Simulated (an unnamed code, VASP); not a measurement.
# Two plane-wave programs on Cu

Contents of INCAR:

```
PREC = Accurate ; ENCUT = 520
EDIFF = 1E-6 ; ISMEAR = 0
SIGMA = 0.15 ; LREAL = F
LASPH = T ; NELM = 80
ALGO = Fast ; ISIF = 2
LWAVE = F ; LCHARG = F
GGA = PS ; NBANDS = 12
```

Contents of KPOINTS:

```
regular mesh
0
Gamma
  24 24 24
```

The input POSCAR:

```
Cu
1.0
   -1.4427933200      1.4531139309      1.3869023999
    1.4427933200     -1.4324727091      1.3652605001
    1.4427933200      1.4324727091     -1.3652605001
Cu
1
Direct
    0.0000000000      0.0000000000      0.0000000000
```

Input for the unnamed code:

```yaml
crystal:
  lattice:
    - [-1.44279332, 1.4531139309, 1.3869023999]
    - [1.44279332, -1.4324727091, 1.3652605001]
    - [1.44279332, 1.4324727091, -1.3652605001]
  atoms:
    - { symbol: Cu, position: [0.0, 0.0, 0.0] }
basis:
  ecutwfc: 420
kpoints:
  mp_grid: { grid: [24, 24, 24] }
hamiltonian:
  xc: pbesol
scf:
  occupations: { method: gaussian, width: 0.15 }
output:
  forces: true
  stress: true
  eigenvalues: true
```

Change from the starting cell: strain +0.0150 x Voigt [0, 0, 0, 1, 0, 0], atoms carried along.

Alike in both runs: task single point; functional PBEsol; k mesh 24 × 24 × 24; occupations gaussian, width 0.15 eV; no spin polarisation.

```csv
,VASP,unnamed code
version,VASP 6.6.1,unnamed code
potentials or method,"VASP PAW PBE potentials, release 64 (Cu)","scalar-relativistic, plane waves, PAW"
plane-wave cutoff (eV),520,420
valence electrons in the cell,11,19
```

|  | VASP | unnamed code | unnamed code less VASP |
| --- | --- | --- | --- |
| gap on the k mesh at the Fermi level (eV) | none | none | - |
| pressure (GPa) | -0.5 | -1.4 | -0.86 |
| traceless stress, the component that is largest in VASP (GPa) | -1.43 | -1.46 | -0.030 |

VASP's potentials were made for PBE, not for PBEsol. A gap of «none» marks a metal or a gap that the smearing closes. VASP's potentials hold 11 valence electrons a cell and the unnamed code's 19, so a difference there can come from the potentials and not from the codes.

Cost of the runs:

|  | unnamed code | VASP |
| --- | --- | --- |
| wall time | 16 s | not given |
| run on | 1 thread | 1 core |
| processor | Intel Xeon 6975P-C (Granite Rapids) | Intel Xeon 8259CL |
| launch command | `dft run input.yaml --threads 1 --pin off --max-ram 2560MiB --backend cpu --events-out ev --progress --plain --runs-dir out` | `mpirun -np 1 vasp_std > vasp.out` |

Each run was timed once on a host shared with other jobs, which can slow it. A run may also have computed things that aren't shown. The unnamed code was a development build.
